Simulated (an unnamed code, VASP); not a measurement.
**One calculation of Co, two programs**

```
CELL_PARAMETERS angstrom
0.00000 1.70982 1.70982
1.70982 0.00000 1.70982
1.70982 1.70982 0.00000
ATOMIC_POSITIONS crystal
Co 0.00000 0.00000 0.00000
```

Alike in both runs: task single point; functional LDA; k mesh 18 × 18 × 18; occupations fermi-dirac, width 0.1 eV; no spin polarisation.

|  | VASP | unnamed code |
| --- | --- | --- |
| version | VASP 6.6.1 | unnamed code |
| potentials or method | VASP PAW LDA potentials, release 64 (Co), cutoff 520 eV | plane waves (420 eV) with PAW, scalar-relativistic |
| valence electrons in the cell | 9 | 17 |

The unnamed code gave:

| Property | Result |
| --- | --- |
| pressure (GPa) | -11.1 |

Task: Which values does VASP return?

Result: Pressure (GPa): -11.8.

LDA's correlation is that of Perdew and Zunger in VASP and of Perdew and Wang (1992) in the unnamed code. VASP's potentials hold 9 valence electrons a cell and the unnamed code's 17, so a difference there can come from the potentials and not from the codes.

Time and hardware:

- unnamed code: 0.87 s of wall time on 2 threads of an Intel Xeon Platinum 8559C (Emerald Rapids).

Each run was timed once on a shared host, so it is rough. A time includes anything else that the run computed. The unnamed code was a development build. These times show the scale of the cost.
